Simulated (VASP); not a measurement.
Here is a VASP 6.6.1 calculation.

INCAR

```
SYSTEM = Hf8O15
PREC = Accurate
ENCUT = 520
EDIFF = 1E-6
ISMEAR = -1
SIGMA = 0.01
LREAL = .FALSE.
LASPH = .TRUE.
NELM = 120
ALGO = Normal
ISIF = 2
LWAVE = .FALSE.
LCHARG = .TRUE.
GGA = PE
LELF = .TRUE.
LVHAR = .TRUE.
NBANDS = 102
GGA_COMPAT = .FALSE.
```

File KPOINTS:

```
Automatic mesh
0
G
  1 1 1
  0 0 0
```

Contents of POSCAR:

```
Hf8O15
1.0
    0.0000000000      5.0690718900      5.1011025500
    5.2936327600      0.0000000000      5.1011025500
    5.2936327600      5.0690718900      0.0000000000
Hf O
8 15
Direct
    0.2480105463      0.0106362733      0.0186496625
    0.7460353893      0.5084746550      0.5259910054
    0.2728629227      0.4667235714      0.9975024621
    0.7785638928      0.9813749295      0.4875894389
    0.2342310790      0.0063306669      0.5127637065
    0.7249879506      0.5302495456      0.0054935033
    0.2529947399      0.4957164568      0.4700914706
    0.7575114864      0.9971890513      0.9692973966
    0.0345352095      0.3244923127      0.0529187050
    0.5439401689      0.8362206638      0.5422993135
    0.9056660762      0.9595657876      0.1681565576
    0.1165662162      0.3824669970      0.3510531485
    0.6127841867      0.8849721279      0.8491629761
    0.3449192815      0.6520346527      0.1112326621
    0.8415749275      0.1559201641      0.6125973328
    0.1373267347      0.8546803967      0.4056155860
    0.6267123808      0.3638938096      0.9030886680
    0.4027610795      0.0909846493      0.1429003306
    0.9027754313      0.5894898642      0.6493931296
    0.2013910264      0.1576417310      0.7163961623
    0.7072858900      0.6563065612      0.2169890866
    0.0810146404      0.7779009143      0.8384188564
    0.5766857586      0.2898925122      0.3494408621
```

Potentials or basis: VASP PAW PBE potentials, release 64 (Hf_pv, O).

Run with:

```sh
$ cat potpaw_PBE.64/Hf_pv/POTCAR potpaw_PBE.64/O/POTCAR > POTCAR
$ mpirun -np 1 vasp_gam > vasp.out
```

Question: Estimate the band gap on the k mesh.

Answer: 1.75 eV.

Question: Predict the pressure.

Answer: -4.1 GPa.

Question: What does it give for the largest force?

Answer: 0.186 eV/Å.

Forces on the atoms (eV/Å):
```
Hf   0.034  0.013 -0.004
Hf   0.023  0.046  0.058
Hf   0.061  0.077 -0.052
Hf  -0.036 -0.012 -0.015
Hf   0.025  0.012 -0.008
Hf   0.045 -0.017  0.016
Hf  -0.102 -0.150 -0.045
Hf  -0.034 -0.015 -0.012
O   -0.037 -0.025  0.019
O   -0.027 -0.037  0.008
O    0.031 -0.033 -0.004
O   -0.014  0.024  0.026
O   -0.010  0.044  0.002
O    0.025  0.050  0.011
O    0.024  0.032 -0.010
O    0.027 -0.024 -0.004
O    0.002 -0.038 -0.006
O   -0.021 -0.047  0.013
O   -0.016 -0.024 -0.002
O   -0.024  0.052  0.002
O   -0.033  0.021 -0.007
O    0.024  0.020  0.024
O    0.030  0.032 -0.008
```

Caveat: the k points lie up to 1.06 Å⁻¹ apart; spin-orbit coupling is left out, which moves the levels of the heavy elements.

The PBE single point behind this (23 atoms in its input) took 41 s of wall time on one MPI rank of AMD EPYC 9R45 (Zen 5). The host was shared with other jobs.
